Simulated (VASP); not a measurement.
# SiB2 (R3m) in VASP: notebook

Runs on SiB2. Level: PBE. Tasks: single point.

Program: VASP 6.6.1. These are calculated values, not measurements. Logs are shortened: lines on timing, memory, paths and dates and some standing lists are left out, and cuts for length are marked.

## Step 1: The cell of the first run

The structure is trigonal, space group R3m (No. 160). The conventional cell has a = 6.399 Å, b = 6.399 Å, c = 13.547 Å, α = 90.00°, β = 90.00°, γ = 120.00°. Within 2.7 Å of Si (site symmetry 3m) lie 3 B at 2.07 Å and 3 Si at 2.60 Å. Si (site symmetry 3m) has 4 B at 1.98 to 2.08 Å within 2.6 Å. Si (site symmetry m) has 4 B at 2.05 to 2.21 Å and 1 Si at 2.60 Å within 2.7 Å. B (site symmetry m) has 4 B at 1.72 to 1.85 Å and 2 Si at 2.05 to 2.07 Å within 2.3 Å. B (site symmetry m) has 3 B at 1.76 to 1.85 Å and 3 Si at 1.98 to 2.21 Å within 2.3 Å. Within 2.9 Å of B (site symmetry 3m) lie 4 Si at 2.08 Å and 3 B at 2.88 Å. Within 2.2 Å of B (site symmetry m) lie 5 B at 1.68 to 1.76 Å.

## Step 2: Single point, PBE

INCAR reads:

```
ALGO = Normal
EDIFF = 1E-6
ENCUT = 520
GGA = PE
ISIF = 2
ISMEAR = 0
LASPH = T
LCHARG = F
LREAL = Auto
LWAVE = F
NBANDS = 38
NELM = 80
PREC = Accurate
SIGMA = 0.2
```

KPOINTS reads:

```
k-points
0
Gamma
  3 3 3
```

POSCAR reads:

```
SiB2
1.0
    3.1995441766      1.8472576899      4.5157154089
   -3.1995441766      1.8472576899      4.5157154089
    0.0000000000     -3.6945153851      4.5157154067
Si B
5 10
Direct
    0.7332684858      0.7332684858      0.7332684858
    0.3414887419      0.3414887419      0.3414887419
    0.7217481218      0.1879415946      0.7217481218
    0.7217481218      0.7217481218      0.1879415946
    0.1879415946      0.7217481218      0.7217481218
    0.8757397934      0.3328462811      0.8757397934
    0.3328462811      0.8757397934      0.8757397934
    0.8757397934      0.8757397934      0.3328462811
    0.1367206868      0.6604207430      0.1367206868
    0.1367206868      0.1367206868      0.6604207430
    0.6604207430      0.1367206868      0.1367206868
    0.4948203982      0.4948203982      0.4948203982
    0.1808945772      0.1808945772      0.9190073971
    0.9190073971      0.1808945772      0.1808945772
    0.1808945772      0.9190073971      0.1808945772
```

Potentials or basis: VASP PAW PBE potentials, release 64 (Si, B).

Launch:

```sh
$ cat potpaw_PBE.64/Si/POTCAR potpaw_PBE.64/B/POTCAR > POTCAR
$ mpirun -np 1 vasp_std > vasp.out
```

OUTCAR:

```text
EDIFF = 1E-6
   ENCUT = 520
   GGA = PE
   ISIF = 2
   ISMEAR = 0
   LASPH = T
   LREAL = Auto
   NELM = 80
   PREC = Accurate

 ion  position               nearest neighbor table
   1  0.733  0.733  0.733-   6 2.07   7 2.07   8 2.07   4 2.60   5 2.60   3 2.60
   2  0.341  0.341  0.341-   9 1.98  11 1.98  10 1.98  12 2.08
   3  0.722  0.188  0.722-   6 2.05  12 2.08  10 2.21  11 2.21   1 2.60   5 2.98   4 2.98
   4  0.722  0.722  0.188-   8 2.05  12 2.08  11 2.21   9 2.21   1 2.60   3 2.98   5 2.98
   5  0.188  0.722  0.722-   7 2.05  12 2.08  10 2.21   9 2.21   1 2.60   3 2.98   4 2.98
   6  0.876  0.333  0.876-  13 1.72  14 1.72  10 1.85  11 1.85   3 2.05   1 2.07
   7  0.333  0.876  0.876-  13 1.72  15 1.72  10 1.85   9 1.85   5 2.05   1 2.07
   8  0.876  0.876  0.333-  14 1.72  15 1.72   9 1.85  11 1.85   4 2.05   1 2.07
   9  0.137  0.660  0.137-  15 1.76   8 1.85   7 1.85   2 1.98   4 2.21   5 2.21
  10  0.137  0.137  0.660-  13 1.76   7 1.85   6 1.85   2 1.98   5 2.21   3 2.21
  11  0.660  0.137  0.137-  14 1.76   8 1.85   6 1.85   2 1.98   4 2.21   3 2.21
  12  0.495  0.495  0.495-   2 2.08   3 2.08   5 2.08   4 2.08
  13  0.181  0.181  0.919-  14 1.68  15 1.68   6 1.72   7 1.72  10 1.76
  14  0.919  0.181  0.181-  15 1.68  13 1.68   6 1.72   8 1.72  11 1.76
  15  0.181  0.919  0.181-  14 1.68  13 1.68   7 1.72   8 1.72   9 1.76

  LATTYP: Found a trigonal (rhomboedric) cell.
 ALAT       =     5.8344776600
 COS(alpha) =     0.3985462252

  Lattice vectors:

 A1 = (   3.1995441766,   1.8472576899,   4.5157154089)
 A2 = (  -3.1995441766,   1.8472576899,   4.5157154089)
 A3 = (   0.0000000000,  -3.6945153851,   4.5157154067)

Analysis of symmetry for initial positions (statically):
=====================================================================
 Subroutine PRICEL returns:
 Original cell was already a primitive cell.

 Routine SETGRP: Setting up the symmetry group for a
 trigonal (rhombohedral) supercell.

 Subroutine GETGRP returns: Found  6 space group operations
 (whereof  6 operations were pure point group operations)
 out of a pool of 12 trial point group operations.

The static configuration has the point symmetry C_3v.

Analysis of symmetry for dynamics (positions and initial velocities):
=====================================================================
 Subroutine PRICEL returns:
 Original cell was already a primitive cell.

 Routine SETGRP: Setting up the symmetry group for a
 trigonal (rhombohedral) supercell.

 Subroutine GETGRP returns: Found  6 space group operations
 (whereof  6 operations were pure point group operations)
 out of a pool of 12 trial point group operations.

The dynamic configuration has the point symmetry C_3v.

 Subroutine INISYM returns: Found  6 space group operations
 (whereof  6 operations are pure point group operations),
 and found     1 'primitive' translations

----------------------------------------------------------------------------------------

                                     Primitive cell

  volume of cell :     160.1376

  direct lattice vectors                    reciprocal lattice vectors
     3.199544177  1.847257690  4.515715409     0.156272260  0.090223831  0.073816285
    -3.199544177  1.847257690  4.515715409    -0.156272260  0.090223831  0.073816285
     0.000000000 -3.694515385  4.515715407     0.000000000 -0.180447663  0.073816284

  length of vectors
     5.834477660  5.834477660  5.834477660     0.194962055  0.194962055  0.194962055

  position of ions in fractional coordinates (direct lattice)
     0.733268486  0.733268486  0.733268486
     0.341488742  0.341488742  0.341488742
     0.721748122  0.187941595  0.721748122
     0.721748122  0.721748122  0.187941595
     0.187941595  0.721748122  0.721748122
     0.875739793  0.332846281  0.875739793
     0.332846281  0.875739793  0.875739793
     0.875739793  0.875739793  0.332846281
     0.136720687  0.660420743  0.136720687
     0.136720687  0.136720687  0.660420743
     0.660420743  0.136720687  0.136720687
     0.494820398  0.494820398  0.494820398
     0.180894577  0.180894577  0.919007397
     0.919007397  0.180894577  0.180894577
[... 31 lines left out ...]
     0.052090753  0.030074610  0.024605428     0.333333333  0.000000000  0.000000000
    -0.052090753  0.030074610  0.024605428     0.000000000  0.333333333  0.000000000
     0.000000000 -0.060149221  0.024605428    -0.000000000 -0.000000000  0.333333333

  Length of vectors
     0.064987352  0.064987352  0.064987352

  Shift w.r.t. Gamma in fractional coordinates (k-lattice)
     0.000000000  0.000000000  0.000000000

 Subroutine IBZKPT returns following result:
 ===========================================

 Found      6 irreducible k-points:

 Following reciprocal coordinates:
            Coordinates               Weight
  0.000000  0.000000  0.000000      1.000000
  0.333333  0.000000  0.000000      6.000000
  0.333333  0.333333  0.000000      6.000000
 -0.333333  0.333333  0.000000      6.000000
  0.333333  0.333333  0.333333      2.000000
 -0.333333  0.333333  0.333333      6.000000
   k-points           NKPTS =      6   k-points in BZ     NKDIM =      6   number of bands    NBANDS=     38
   number of dos      NEDOS =    301   number of ions     NIONS =     15
   total plane-waves  NPLWV = 110592
   dimension x,y,z NGX =    48 NGY =   48 NGZ =   48
   dimension x,y,z NGXF=    96 NGYF=   96 NGZF=   96
   ions per type =               5  10
   NGX,Y,Z   is equivalent  to a cutoff of  13.68, 13.68, 13.68 a.u.
   NGXF,Y,Z  is equivalent  to a cutoff of  27.35, 27.35, 27.35 a.u.
 SYSTEM =  unknown system
   PREC   = accura    normal or accurate (medium, high low for compatibility)
   ISTART =      0    job   : 0-new  1-cont  2-samecut
   ICHARG =      2    charge: 1-file 2-atom 10-const
   ISPIN  =      1    spin polarized calculation?
   LNONCOLLINEAR =      F non collinear calculations
   LSORBIT =      F    spin-orbit coupling
   LASPH  =      T    aspherical Exc in radial PAW
   ENCUT  =  520.0 eV  38.22 Ry    6.18 a.u.  10.85 10.85 10.85*2*pi/ulx,y,z
   NELM   =     80;   NELMIN=  2; NELMDL= -5     # of ELM steps
   EDIFF  = 0.1E-05   stopping-criterion for ELM
   LREAL  =      T    real-space projection
   EDIFFG = 0.1E-04   stopping-criterion for IOM
   NSW    =      0    number of steps for IOM
   IBRION =     -1    ionic relax: 0-MD 1-quasi-New 2-CG
   NFREE  =      0    steps in history (QN), initial steepest desc. (CG)
   ISIF   =      2    stress and relaxation
   ISYM   =      2    0-nonsym 1-usesym 2-fastsym
   POTIM  = 0.5000    time-step for ionic-motion
   TEBEG  =    0.0;   TEEND  =   0.0 temperature during run
   PSTRESS=    0.0 pullay stress
   NELECT =      50.0000    total number of electrons
   NUPDOWN=      -1.0000    fix difference up-down
   EMIN   =  10.00;   EMAX   =-10.00  energy-range for DOS
   EFERMI =   0.00;   METHOD = LEGACY
   ISMEAR =     0;   SIGMA  =   0.20  broadening in eV -4-tet -1-fermi 0-gaus
   EFERMI_NEDOS =   21; number of points for ismear=-14 and -15
   IALGO  =     38    algorithm
   IMIX   =      4    mixing-type and parameters
     AMIX     =   0.40;   BMIX     =  1.00
     AMIX_MAG =   1.60;   BMIX_MAG =  1.00
  volume/ion in A,a.u.               =      10.68        72.04
  Fermi-wavevector in a.u.,A,eV,Ry     =   1.110624  2.098775 16.782589  1.233486
  Thomas-Fermi vector in A             =   2.247178
   LORBIT       =      0    0 simple, 1 ext, 2 COOP (PROOUT), +10 PAW based schemes
   GGA     = PE    functional components
   LHFCALC =     F    Hartree Fock is set to
   AEXX    =    0.0000 exact exchange contribution
   IVDW    =     0    specifies the selected vdW correction
   LEPSILON=     F    determine dielectric tensor
   LRPA    =     F    only Hartree local field effects (RPA)
 non-spin polarized calculation
 Gauss-broadening in eV      SIGMA  =   0.20
  energy-cutoff  :      520.00
  volume of cell :      160.14
 maximum number of plane-waves:      4340
 NGX is ok and might be reduce to    48

 number of electron      50.0000000 magnetization

 Free energy of the ion-electron system (eV)
  ---------------------------------------------------
  ext. energy  EPLUGINS =         0.00000000
  ---------------------------------------------------
  free energy    TOTEN  =       -87.93526823 eV

  energy without entropy =      -87.86387933  energy(sigma->0) =      -87.89957378

 E-fermi :   6.7355     XC(G=0): -10.8627

 val. band max:        6.5786482442   @ k =  -0.3333   0.3333   0.3333
 cond. band min:       6.7846993075   @ k =  -0.3333   0.3333   0.0000
 fundamental gap:      0.2060510633
 Fermi energy:         6.7354653694

 k-point     1 :       0.0000    0.0000    0.0000
  band No.  band energies     occupation
      1      -8.6147      2.00000
      2      -4.7612      2.00000
      3      -4.6181      2.00000
      4      -4.6181      2.00000
      5      -2.2264      2.00000
      6      -1.8558      2.00000
[... 229 lines left out ...]
     36      11.9172      0.00000
     37      12.3551      0.00000
 [bands above 37 left out]

------------------------ aborting loop because EDIFF is reached ----------------------------------------

  FORCE on cell =-STRESS in cart. coord.  units (eV):
  Direction    XX          YY          ZZ          XY          YZ          ZX
  --------------------------------------------------------------------------------------
  -------------------------------------------------------------------------------------
  Total        0.1300372      0.1300372      0.3089312      0.0000000     -0.0000000      0.0000000
  in kB        1.3010224      1.3010224      3.0908573      0.0000000     -0.0000000      0.0000000
  external PRESSURE =       1.8976341 kB  Pullay stress =       0.0000000 kB

 VOLUME and BASIS-vectors are now :
 -----------------------------------------------------------------------------
  energy-cutoff  :      520.00
  volume of cell :      160.14
      direct lattice vectors                 reciprocal lattice vectors
     3.199544177  1.847257690  4.515715409     0.156272260  0.090223831  0.073816285
    -3.199544177  1.847257690  4.515715409    -0.156272260  0.090223831  0.073816285
     0.000000000 -3.694515385  4.515715407     0.000000000 -0.180447663  0.073816284

 POSITION                                       TOTAL-FORCE (eV/Angst)
 -----------------------------------------------------------------------------------
      0.00000     -0.00000      9.93370         0.000000     -0.000000      0.017486
      0.00000     -0.00000      4.62620         0.000000     -0.000000      0.003308
      1.70794     -0.98608      7.36711        -0.007168      0.004138     -0.000124
      0.00000      1.97216      7.36711         0.000000     -0.008276     -0.000124
     -1.70794     -0.98608      7.36711         0.007168      0.004138     -0.000124
      1.73701     -1.00286      9.41222        -0.008914      0.005146     -0.020388
     -1.73701     -1.00286      9.41222         0.008914      0.005146     -0.020388
      0.00000      2.00573      9.41222         0.000000     -0.010293     -0.020388
     -1.67560      0.96741      4.21706         0.013550     -0.007823     -0.004508
      0.00000     -1.93482      4.21706         0.000000      0.015646     -0.004508
      1.67560      0.96741      4.21706        -0.013550     -0.007823     -0.004508
      0.00000     -0.00000      6.70340         0.000000     -0.000000      0.002053
      0.00000     -2.72697      5.78371         0.000000      0.028323      0.017404
      2.36162      1.36348      5.78371        -0.024528     -0.014161      0.017404
     -2.36162      1.36348      5.78371         0.024528     -0.014161      0.017404
 -----------------------------------------------------------------------------------
    total drift:                                0.000000      0.000000      0.002356

  FREE ENERGIE OF THE ION-ELECTRON SYSTEM (eV)
  ---------------------------------------------------
  free  energy   TOTEN  =       -87.9352682324 eV

  energy  without entropy=      -87.8638793293  energy(sigma->0) =      -87.89957378
```

Wall time 56 s (1 thread of Intel Xeon 8481C, shared host); peak memory 0.31 GiB.

What came out:

| Item | Value |
| --- | --- |
| Free energy | -87.9353 eV |
| Pressure | 0.2 GPa |
| Largest force | 0.033 eV/Å |
| Band gap on the k mesh | zero (bands 25 and 26 overlap by 1.57 eV) |

Forces in eV/Å, atoms in the order of the input:
```
Si   0.000  0.000  0.017
Si   0.000  0.000  0.003
Si  -0.007  0.004  0.000
Si   0.000 -0.008  0.000
Si   0.007  0.004  0.000
B   -0.009  0.005 -0.020
B    0.009  0.005 -0.020
B    0.000 -0.010 -0.020
B    0.014 -0.008 -0.005
B    0.000  0.016 -0.005
B   -0.014 -0.008 -0.005
B    0.000  0.000  0.002
B    0.000  0.028  0.017
B   -0.025 -0.014  0.017
B    0.025 -0.014  0.017
```

Stress tensor (GPa, compression positive):
```
0.13 0.00 0.00
0.00 0.13 0.00
0.00 0.00 0.31
```

Caveat: the k points lie up to 0.41 Å⁻¹ apart, too coarse for converged energies and pressures of a metal.

## Step 3: Single point, PBE

INCAR reads:

```
  ALGO = Normal
  EDIFF = 1E-7
  ENCUT = 520
  GGA = PE
  ISIF = 2
  ISMEAR = 0
  LASPH = True
  LCHARG = True
  LELF = True
  LREAL = Auto
  LVHAR = True
  LWAVE = False
  NBANDS = 38
  NELM = 80
  PREC = Accurate
  SIGMA = 0.2
```

KPOINTS reads:

```
k-points
0
Gamma
  6 6 6
```

POSCAR reads:

```
SiB2
1.0
    3.1933834381      1.8437007876      4.5404393289
   -3.1933834381      1.8437007876      4.5404393289
    0.0000000000     -3.6874015752      4.5404393289
Si B
5 10
Direct
    0.7324683076      0.7324683076      0.7324683076
    0.3413984166      0.3413984166      0.3413984166
    0.7236435865      0.1862992365      0.7236435865
    0.7236435865      0.7236435865      0.1862992365
    0.1862992365      0.7236435865      0.7236435865
    0.8758670421      0.3327992186      0.8758670421
    0.3327992186      0.8758670421      0.8758670421
    0.8758670421      0.8758670421      0.3327992186
    0.1365937543      0.6610625289      0.1365937543
    0.1365937543      0.1365937543      0.6610625289
    0.6610625289      0.1365937543      0.1365937543
    0.4934548653      0.4934548653      0.4934548653
    0.1808424157      0.1808424157      0.9186238293
    0.9186238293      0.1808424157      0.1808424157
    0.1808424157      0.9186238293      0.1808424157
```

Potentials or basis: VASP PAW PBE potentials, release 64 (Si, B).

Launch:

```sh
$ cat potpaw_PBE.64/Si/POTCAR potpaw_PBE.64/B/POTCAR > POTCAR
$ mpirun -np 1 vasp_std > vasp.out
```

Run time: 4.9 min. Hardware: 1 thread of Intel Xeon 8481C, shared host; peak memory 0.36 GiB.

Results (log left out):

* Free energy: -88.0058 eV
* Pressure: 0.0 GPa
* Largest force: 0.030 eV/Å
* Band gap on the k mesh: zero (bands 25 and 26 overlap by 1.83 eV)

Forces in eV/Å, atoms in the order of the input:
```
Si   0.000  0.000  0.014
Si   0.000  0.000 -0.001
Si   0.006 -0.004  0.006
Si   0.000  0.007  0.006
Si  -0.006 -0.004  0.006
B   -0.016  0.009 -0.012
B    0.016  0.009 -0.012
B    0.000 -0.018 -0.012
B    0.008 -0.005 -0.010
B    0.000  0.010 -0.010
B   -0.008 -0.005 -0.010
B    0.000  0.000  0.002
B    0.000  0.029  0.010
B   -0.025 -0.014  0.010
B    0.025 -0.014  0.010
```

Stress tensor (GPa, compression positive):
```
 0.03  0.00  0.00
 0.00  0.03  0.00
 0.00  0.00 -0.09
```

Levels at points of the mesh, in eV from the Fermi level:
```
           k point  band 23  band 24  band 25  band 26  band 27  band 28
(0.00, 0.00, 0.00)    -0.40    -0.40     1.45     1.45     1.80     1.80
(0.50, 0.00, 0.00)    -1.46    -1.17    -0.50    -0.06     1.27     2.27
(0.50, 0.50, 0.00)    -1.21    -0.93    -0.58     0.09     1.19     1.37
(0.50, 0.50, 0.50)    -1.15    -1.15     0.20     0.20     0.30     0.87
```

The gap in the log of VASP goes by the Fermi energy; the results here count the filled bands.